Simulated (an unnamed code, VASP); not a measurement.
**B: VASP beside the unnamed code**

```
CELL_PARAMETERS angstrom
1.46423 -2.67415 0.00000
1.46423 2.67415 0.00000
0.00000 0.00000 3.32440
ATOMIC_POSITIONS crystal
B 0.09273 0.90727 0.75000
B 0.59273 0.40727 0.25000
B 0.90727 0.09273 0.25000
B 0.40727 0.59273 0.75000
```

Alike in both runs: functional LDA; k mesh 16 × 16 × 12; occupations gaussian, width 0.1 eV; no spin polarisation.

The unnamed code relaxed the structure, and its values are those at the end. VASP's run is a single point on that final structure, the one shown.

|  | VASP | unnamed code |
| --- | --- | --- |
| version | VASP 6.6.1 | unnamed code |
| potentials or method | VASP PAW LDA potentials, release 64 (B) | scalar-relativistic, plane waves, PAW |
| plane-wave cutoff (eV) | 520 | 420 |
| valence electrons in the cell | 12 | 12 |

```csv
,VASP,unnamed code,unnamed code less VASP
gap on the k mesh at the Fermi level (eV),none,none,-
pressure (GPa),0.3,0.0,-0.27
rms of the force components (eV/Å),0.005,0.000,-0.0049
```

LDA's correlation is that of Perdew and Zunger in VASP and of Perdew and Wang (1992) in the unnamed code. A gap of «none» marks a metal or a gap that the smearing closes.

Cost of the runs:

|  | VASP | unnamed code |
| --- | --- | --- |
| wall time | not given | 93 s |
| run on | 1 core | 1 thread |
| processor | Intel Xeon 6975P-C (Granite Rapids) | Intel Xeon at 2.5 GHz (Skylake/Cascade Lake) |
| launch command | `mpirun -np 1 vasp_std > vasp.out` | `dft run input.yaml --threads 1 --pin off --max-ram 2560MiB --backend cpu --events-out ev --progress --plain --runs-dir out` |

Each time is that of a single run on a host shared with other jobs, which can slow it. The unnamed code's time covers its whole relaxation, of 5 steps. The unnamed code was a development build. These times show the scale of the cost.
